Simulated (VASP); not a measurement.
Input of a VASP 6.6.1 run:

Contents of INCAR:

```
SYSTEM = Cs2As
ALGO = Normal
EDIFF = 1E-6
ENCUT = 500
GGA = PS
GGA_COMPAT = .False.
ISIF = 2
ISMEAR = -1
LASPH = .True.
LCHARG = .False.
LREAL = .False.
LWAVE = .False.
NBANDS = 18
NELM = 120
PREC = Accurate
SIGMA = 0.0902
```

Contents of KPOINTS:

```
k-points
0
Gamma
  5 5 5
  0 0 0
```

The input POSCAR:

```
Cs2As
1.0
    0.0000000000      4.2141757601      4.2141757601
    4.2141757601      0.0000000000      4.2141757601
    4.2141757601      4.2141757601      0.0000000000
Cs As
2 1
Direct
    0.2500000000      0.2500000000      0.2500000000
    0.7500000000      0.7500000000      0.7500000000
    0.0000000000      0.0000000000      0.0000000000
```

Potentials or basis: VASP PAW PBE potentials, release 64 (Cs_sv, As).

Launch:

```sh
$ cat potpaw_PBE.64/Cs_sv/POTCAR potpaw_PBE.64/As/POTCAR > POTCAR
$ mpirun -np 1 vasp_std > vasp.out
```

Predict the band gap on the k mesh.

zero (an odd number of electrons rules out a gap without spin polarisation).

Predict the pressure.

0.1 GPa.

Caveat: the PAW data sets were made with another functional, which shifts forces and pressure a little; spin-orbit coupling is left out, which moves the levels of the heavy elements.

The PBEsol single point behind this (3 atoms in its input) took 35 s on one MPI rank of Intel Xeon 8481C. The host was shared with other jobs.
